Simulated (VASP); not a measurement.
# SiO2 (Pmma) in VASP: electric field gradients with PBE

Aim: the electric field gradients of SiO2 with PBE.

Everything below comes from runs of VASP 6.6.1. Logs are shortened: lines on timing, memory, paths and dates and some standing lists are left out, and cuts for length are marked.

## 1. The cell of the first run

Symmetry: Pmma, No. 51, orthorhombic system. Conventional cell: a = 9.778 Å, b = 7.545 Å, c = 9.441 Å, α = 90.00°, β = 90.00°, γ = 90.00°. Si (site symmetry 1) has 4 O at 1.61 to 1.62 Å within 2.1 Å. Within 2.1 Å of Si (site symmetry m) lie 4 O at 1.59 to 1.61 Å. Within 2.1 Å of O (site symmetry 1) lie 2 Si at 1.61 Å. O (site symmetry m) has 2 Si at 1.62 Å within 2.1 Å. Within 2.1 Å of O (site symmetry m) lie 2 Si at 1.61 Å. Within 2.1 Å of O (site symmetry 2) lie 2 Si at 1.61 Å. O (site symmetry 2/m) has 2 Si at 1.59 Å within 2.1 Å. Within 2.1 Å of O (site symmetry mm2) lie 2 Si at 1.61 Å.

## 2. Electric field gradients, PBE

File INCAR:

```
PREC     = Accurate       # precision mode
ENCUT    = 520            # plane-wave cutoff, eV
EDIFF    = 1E-8           # SCF threshold, eV
ISMEAR   = -1             # smearing method
SIGMA    = 0.02           # smearing width, eV
LREAL    = Auto         
LASPH    = True           # aspherical terms in the spheres
NELM     = 60             # most SCF steps
ALGO     = Normal         # electronic algorithm
ISIF     = 2              # what is computed and relaxed
LWAVE    = False          # write WAVECAR
LCHARG   = False          # write CHGCAR
GGA      = PE             # functional
LEFG     = True         
NBANDS   = 120            # bands
```

File KPOINTS:

```
Automatic mesh
0
Gamma
  2 3 3
```

File POSCAR:

```
SiO2
1.0
    9.7779913200      0.0000000000      0.0000000000
    0.0000000000      7.5445924900      0.0000000000
    0.0000000000      0.0000000000      9.4405095200
Si O
12 24
Direct
    0.0907290900      0.2046846600      0.3664461900
    0.5907290900      0.7953153400      0.6335538100
    0.9092709100      0.2046846600      0.6335538100
    0.4092709100      0.7953153400      0.3664461900
    0.9092709100      0.7953153400      0.6335538100
    0.4092709100      0.2046846600      0.3664461900
    0.0907290900      0.7953153400      0.3664461900
    0.5907290900      0.2046846600      0.6335538100
    0.0895386900      0.5000000000      0.1411081100
    0.5895386900      0.5000000000      0.8588918900
    0.9104613100      0.5000000000      0.8588918900
    0.4104613100      0.5000000000      0.1411081100
    0.0528509700      0.3245945900      0.2313554200
    0.5528509700      0.6754054100      0.7686445800
    0.9471490300      0.3245945900      0.7686445800
    0.4471490300      0.6754054100      0.2313554200
    0.9471490300      0.6754054100      0.7686445800
    0.4471490300      0.3245945900      0.2313554200
    0.0528509700      0.6754054100      0.2313554200
    0.5528509700      0.3245945900      0.7686445800
    0.2500000000      0.2300239200      0.4069727300
    0.7500000000      0.7699760800      0.5930272700
    0.7500000000      0.2300239200      0.5930272700
    0.2500000000      0.7699760800      0.4069727300
    0.0599047000      0.0000000000      0.3282268200
    0.5599047000      0.0000000000      0.6717731800
    0.9400953000      0.0000000000      0.6717731800
    0.4400953000      0.0000000000      0.3282268200
    0.0000000000      0.2655051600      0.5000000000
    0.5000000000      0.7344948400      0.5000000000
    0.0000000000      0.7344948400      0.5000000000
    0.5000000000      0.2655051600      0.5000000000
    0.0000000000      0.5000000000      0.0000000000
    0.5000000000      0.5000000000      0.0000000000
    0.2500000000      0.5000000000      0.1013384600
    0.7500000000      0.5000000000      0.8986615400
```

Potentials or basis: VASP PAW PBE potentials, release 64 (Si, O).

Command:

```bash
$ cat potpaw_PBE.64/Si/POTCAR potpaw_PBE.64/O/POTCAR > POTCAR
$ mpirun -np 1 vasp_std > vasp.out
```

OUTCAR:

```text
PREC = Accurate
   ENCUT = 520
   EDIFF = 1E-8
   ISMEAR = -1
   LREAL = Auto
   LASPH = True
   NELM = 60
   ISIF = 2
   GGA = PE

 ion  position               nearest neighbor table
   1  0.091  0.205  0.366-  13 1.61  29 1.61  25 1.61  21 1.62   9 3.08   3 3.08   7 3.09   6 3.11

   2  0.591  0.795  0.634-  14 1.61  30 1.61  26 1.61  22 1.62  10 3.08   4 3.08   8 3.09   5 3.11

   3  0.909  0.205  0.634-  15 1.61  29 1.61  27 1.61  23 1.62  11 3.08   1 3.08   5 3.09   8 3.11
[... 37 lines left out ...]
  35  0.250  0.500  0.101-   9 1.61  12 1.61
  36  0.750  0.500  0.899-  10 1.61  11 1.61

  LATTYP: Found a simple orthorhombic cell.
 ALAT       =     7.5445924900
 B/A-ratio  =     1.2512948224
 C/A-ratio  =     1.2960264365

  Lattice vectors:

 A1 = (   0.0000000000,   7.5445924900,   0.0000000000)
 A2 = (   0.0000000000,   0.0000000000,   9.4405095200)
 A3 = (   9.7779913200,   0.0000000000,   0.0000000000)

Analysis of symmetry for initial positions (statically):
=====================================================================
 Subroutine PRICEL returns:
 Original cell was already a primitive cell.

 Routine SETGRP: Setting up the symmetry group for a
 simple orthorhombic supercell.

 Subroutine GETGRP returns: Found  8 space group operations
 (whereof  4 operations were pure point group operations)
 out of a pool of  8 trial point group operations.

The static configuration has the point symmetry C_2h.
 The point group associated with its full space group is D_2h.

Analysis of symmetry for dynamics (positions and initial velocities):
=====================================================================
 Subroutine PRICEL returns:
 Original cell was already a primitive cell.

 Routine SETGRP: Setting up the symmetry group for a
 simple orthorhombic supercell.

 Subroutine GETGRP returns: Found  8 space group operations
 (whereof  4 operations were pure point group operations)
 out of a pool of  8 trial point group operations.

The dynamic configuration has the point symmetry C_2h.
 The point group associated with its full space group is D_2h.

 Subroutine INISYM returns: Found  8 space group operations
 (whereof  4 operations are pure point group operations),
 and found     1 'primitive' translations

----------------------------------------------------------------------------------------

                                     Primitive cell

  volume of cell :     696.4354

  direct lattice vectors                    reciprocal lattice vectors
     9.777991320  0.000000000  0.000000000     0.102270494  0.000000000  0.000000000
     0.000000000  7.544592490  0.000000000     0.000000000  0.132545264  0.000000000
     0.000000000  0.000000000  9.440509520     0.000000000  0.000000000  0.105926486

  length of vectors
     9.777991320  7.544592490  9.440509520     0.102270494  0.132545264  0.105926486

  position of ions in fractional coordinates (direct lattice)
     0.090729090  0.204684660  0.366446190
     0.590729090  0.795315340  0.633553810
     0.909270910  0.204684660  0.633553810
     0.409270910  0.795315340  0.366446190
     0.909270910  0.795315340  0.633553810
     0.409270910  0.204684660  0.366446190
[... 28 lines left out ...]
     0.250000000  0.500000000  0.101338460
     0.750000000  0.500000000  0.898661540

  ion indices of the primitive-cell ions
   primitive index   ion index
                 1           1
                 2           2
                 3           3
                 4           4
[... 83 lines left out ...]
   LSORBIT =      F    spin-orbit coupling
   LASPH  =      T    aspherical Exc in radial PAW
   ENCUT  =  520.0 eV  38.22 Ry    6.18 a.u.  18.18 14.03 17.55*2*pi/ulx,y,z
   NELM   =     60;   NELMIN=  2; NELMDL= -5     # of ELM steps
   EDIFF  = 0.1E-07   stopping-criterion for ELM
   LREAL  =      T    real-space projection
   EDIFFG = 0.1E-06   stopping-criterion for IOM
   NSW    =      0    number of steps for IOM
   IBRION =     -1    ionic relax: 0-MD 1-quasi-New 2-CG
   NFREE  =      0    steps in history (QN), initial steepest desc. (CG)
   ISIF   =      2    stress and relaxation
   ISYM   =      2    0-nonsym 1-usesym 2-fastsym
   POTIM  = 0.5000    time-step for ionic-motion
   TEBEG  =    0.0;   TEEND  =   0.0 temperature during run
   PSTRESS=    0.0 pullay stress
   NELECT =     192.0000    total number of electrons
   NUPDOWN=      -1.0000    fix difference up-down
   EMIN   =  10.00;   EMAX   =-10.00  energy-range for DOS
   EFERMI =   0.00;   METHOD = LEGACY
   ISMEAR =    -1;   SIGMA  =   0.02  broadening in eV -4-tet -1-fermi 0-gaus
   EFERMI_NEDOS =   21; number of points for ismear=-14 and -15
   IALGO  =     38    algorithm
   IMIX   =      4    mixing-type and parameters
     AMIX     =   0.40;   BMIX     =  1.00
     AMIX_MAG =   1.60;   BMIX_MAG =  1.00
  volume/ion in A,a.u.               =      19.35       130.55
  Fermi-wavevector in a.u.,A,eV,Ry     =   1.065487  2.013479 15.446194  1.135263
  Thomas-Fermi vector in A             =   2.201041
   LORBIT       =      0    0 simple, 1 ext, 2 COOP (PROOUT), +10 PAW based schemes
   GGA     = PE    functional components
   LHFCALC =     F    Hartree Fock is set to
   AEXX    =    0.0000 exact exchange contribution
   IVDW    =     0    specifies the selected vdW correction
   LEPSILON=     F    determine dielectric tensor
   LRPA    =     F    only Hartree local field effects (RPA)
 non-spin polarized calculation
  energy-cutoff  :      520.00
  volume of cell :      696.44
 maximum number of plane-waves:     18792
 NGX is ok and might be reduce to    80

 number of electron     191.9999961 magnetization

 Free energy of the ion-electron system (eV)
  ---------------------------------------------------
  ext. energy  EPLUGINS =         0.00000000
  ---------------------------------------------------
  free energy    TOTEN  =      -284.31471565 eV

  energy without entropy =     -284.31471565  energy(sigma->0) =     -284.31471565

 E-fermi :  -1.4892     XC(G=0):  -6.7573

 val. band max:       -1.9505274829   @ k =   0.0000   0.3333   0.3333
 cond. band min:       3.7662929311   @ k =   0.0000   0.0000   0.0000
 fundamental gap:      5.7168204140
 Fermi energy:        -1.4892401576

 k-point     1 :       0.0000    0.0000    0.0000
  band No.  band energies     occupation
      1     -21.3784      2.00000
      2     -20.9713      2.00000
      3     -20.9332      2.00000
      4     -20.7060      2.00000
      5     -20.6846      2.00000
      6     -20.4350      2.00000
[... 877 lines left out ...]
    107       7.2873      0.00000
    108       7.2873      0.00000
 [bands above 108 left out]

------------------------ aborting loop because EDIFF is reached ----------------------------------------

  FORCE on cell =-STRESS in cart. coord.  units (eV):
  Direction    XX          YY          ZZ          XY          YZ          ZX
  --------------------------------------------------------------------------------------
  -------------------------------------------------------------------------------------
  Total       14.2787797     15.1464770     15.0062891      0.0000000      0.0000000      0.0000000
  in kB       32.8488981     34.8450702     34.5225623      0.0000000      0.0000000      0.0000000
  external PRESSURE =      34.0721768 kB  Pullay stress =       0.0000000 kB

 VOLUME and BASIS-vectors are now :
 -----------------------------------------------------------------------------
  energy-cutoff  :      520.00
  volume of cell :      696.44
      direct lattice vectors                 reciprocal lattice vectors
     9.777991320  0.000000000  0.000000000     0.102270494  0.000000000  0.000000000
     0.000000000  7.544592490  0.000000000     0.000000000  0.132545264  0.000000000
     0.000000000  0.000000000  9.440509520     0.000000000  0.000000000  0.105926486

 POSITION                                       TOTAL-FORCE (eV/Angst)
 -----------------------------------------------------------------------------------
      0.88715      1.54426      3.45944         0.026143     -0.039191      0.003762
      5.77614      6.00033      5.98107         0.026143      0.039191     -0.003762
      8.89084      1.54426      5.98107        -0.026143     -0.039191     -0.003762
      4.00185      6.00033      3.45944        -0.026143      0.039191      0.003762
      8.89084      6.00033      5.98107        -0.026143      0.039191     -0.003762
      4.00185      1.54426      3.45944        -0.026143     -0.039191      0.003762
[... 28 lines left out ...]
      2.44450      3.77230      0.95669         0.000000      0.000000     -0.301365
      7.33349      3.77230      8.48382         0.000000     -0.000000      0.301365
 -----------------------------------------------------------------------------------
    total drift:                                0.000000      0.000000      0.000000

  FREE ENERGIE OF THE ION-ELECTRON SYSTEM (eV)
  ---------------------------------------------------
  free  energy   TOTEN  =      -284.3147156488 eV

  energy  without entropy=     -284.3147156487  energy(sigma->0) =     -284.31471565

 Electric field gradients (V/A^2)
---------------------------------------------------------------------
 ion       V_xx      V_yy      V_zz      V_xy      V_xz      V_yz
---------------------------------------------------------------------
   1       2.290    -1.712    -0.577     1.499     7.224     7.475
   2       2.290    -1.712    -0.577    -1.499    -7.224     7.475
   3       2.290    -1.712    -0.577    -1.499     7.224    -7.475
   4       2.290    -1.712    -0.577     1.499    -7.224    -7.475
   5       2.290    -1.712    -0.577     1.499     7.224     7.475
   6       2.290    -1.712    -0.577    -1.499    -7.224     7.475
[... 28 lines left out ...]
  35      92.387   -53.748   -38.639     0.000     0.000     0.000
  36      92.387   -53.748   -38.639    -0.000     0.000     0.000
---------------------------------------------------------------------

 Electric field gradients after diagonalization (V/A^2)
 (convention: |V_zz| > |V_xx| > |V_yy|)
----------------------------------------------------------------------
 ion       V_xx      V_yy      V_zz     asymmetry (V_yy - V_xx)/ V_zz
----------------------------------------------------------------------
   1     -10.099    -1.120    11.219       0.800
   2     -10.099    -1.120    11.219       0.800
   3     -10.099    -1.120    11.219       0.800
   4     -10.099    -1.120    11.219       0.800
   5     -10.099    -1.120    11.219       0.800
   6     -10.099    -1.120    11.219       0.800
[... 28 lines left out ...]
  35     -53.748   -38.639    92.387       0.164
  36     -53.748   -38.639    92.387       0.164
----------------------------------------------------------------------

           NMR quadrupolar parameters

 Cq : quadrupolar parameter    Cq=e*Q*V_zz/h
 eta: asymmetry parameters     (V_yy - V_xx)/ V_zz
 Q  : nuclear electric quadrupole moment in mb (millibarn)
----------------------------------------------------------------------
 ion       Cq(MHz)       eta       Q (mb)
----------------------------------------------------------------------
   1       0.027       0.800       1.000
   2       0.027       0.800       1.000
   3       0.027       0.800       1.000
   4       0.027       0.800       1.000
   5       0.027       0.800       1.000
   6       0.027       0.800       1.000
[... 28 lines left out ...]
  35       0.223       0.164       1.000
  36       0.223       0.164       1.000
----------------------------------------------------------------------
```

It took 21 min on 1 thread of Intel Xeon Platinum 8488C (Sapphire Rapids), shared host; peak memory 0.85 GiB.

What came out:

* Free energy: -284.3147 eV
* Pressure: 3.4 GPa
* Largest force: 0.344 eV/Å
* Band gap on the k mesh: 5.72 eV (least direct gap 5.75 eV)
* Largest electric field gradient by atom: Si +11.2, -6.9 (each value once); O +89.3, +88.4, +89.9, +99.1, +92.4 (each value once) V/Å²

Forces on the atoms (eV/Å):
```
Si   0.026 -0.039  0.004
Si   0.026  0.039 -0.004
Si  -0.026 -0.039 -0.004
Si  -0.026  0.039  0.004
Si  -0.026  0.039 -0.004
Si  -0.026 -0.039  0.004
Si   0.026  0.039  0.004
Si   0.026 -0.039 -0.004
Si   0.031  0.000  0.034
Si   0.031  0.000 -0.034
Si  -0.031  0.000 -0.034
Si  -0.031  0.000  0.034
O   -0.259 -0.133 -0.154
O   -0.259  0.133  0.154
O    0.259 -0.133  0.154
O    0.259  0.133 -0.154
O    0.259  0.133  0.154
O    0.259 -0.133 -0.154
O   -0.259  0.133 -0.154
O   -0.259 -0.133  0.154
O    0.000  0.133  0.261
O    0.000 -0.133 -0.261
O    0.000  0.133 -0.261
O    0.000 -0.133  0.261
O   -0.210  0.000 -0.273
O   -0.210  0.000  0.273
O    0.210  0.000  0.273
O    0.210  0.000 -0.273
O    0.000  0.301  0.000
O    0.000 -0.301  0.000
O    0.000 -0.301  0.000
O    0.000  0.301  0.000
O    0.000  0.000  0.000
O    0.000  0.000  0.000
O    0.000  0.000 -0.301
O    0.000  0.000  0.301
```

Levels at points of the mesh, in eV from the valence-band top:
```tsv
k point	band 92	band 93	band 94	band 95	band 96	band 97	band 98	band 99	band 100	band 101
(0.00, 0.00, 0.00)	-0.33	-0.28	-0.26	-0.07	-0.03	5.72	7.61	7.66	7.87	7.88
(0.50, 0.00, 0.00)	-0.32	-0.28	-0.28	-0.12	-0.12	6.30	6.30	8.08	8.08	8.22
```

Electric field gradients, principal values (V/Å²):
```
 atom    least   middle  greatest (by size)
 1 Si   -1.120  -10.099              11.219
 2 Si   -1.120  -10.099              11.219
 3 Si   -1.120  -10.099              11.219
 4 Si   -1.120  -10.099              11.219
 5 Si   -1.120  -10.099              11.219
 6 Si   -1.120  -10.099              11.219
 7 Si   -1.120  -10.099              11.219
 8 Si   -1.120  -10.099              11.219
 9 Si    1.741    5.191              -6.932
10 Si    1.741    5.191              -6.932
11 Si    1.741    5.191              -6.932
12 Si    1.741    5.191              -6.932
 13 O  -35.956  -53.298              89.254
 14 O  -35.956  -53.298              89.254
 15 O  -35.956  -53.298              89.254
 16 O  -35.956  -53.298              89.254
 17 O  -35.956  -53.298              89.254
 18 O  -35.956  -53.298              89.254
 19 O  -35.956  -53.298              89.254
 20 O  -35.956  -53.298              89.254
 21 O  -39.630  -48.781              88.412
 22 O  -39.630  -48.781              88.412
 23 O  -39.630  -48.781              88.412
 24 O  -39.630  -48.781              88.412
 25 O  -37.478  -50.963              88.441
 26 O  -37.478  -50.963              88.441
 27 O  -37.478  -50.963              88.441
 28 O  -37.478  -50.963              88.441
 29 O  -38.057  -51.846              89.903
 30 O  -38.057  -51.846              89.903
 31 O  -38.057  -51.846              89.903
 32 O  -38.057  -51.846              89.903
 33 O  -48.583  -50.516              99.098
 34 O  -48.583  -50.516              99.098
 35 O  -38.639  -53.748              92.387
 36 O  -38.639  -53.748              92.387
```

Caveat: the cell stands under pressure; without QUAD_EFG the Cq values of the log hold for a quadrupole moment of 1 mb, not for the nuclei. A k mesh can miss the band edges.
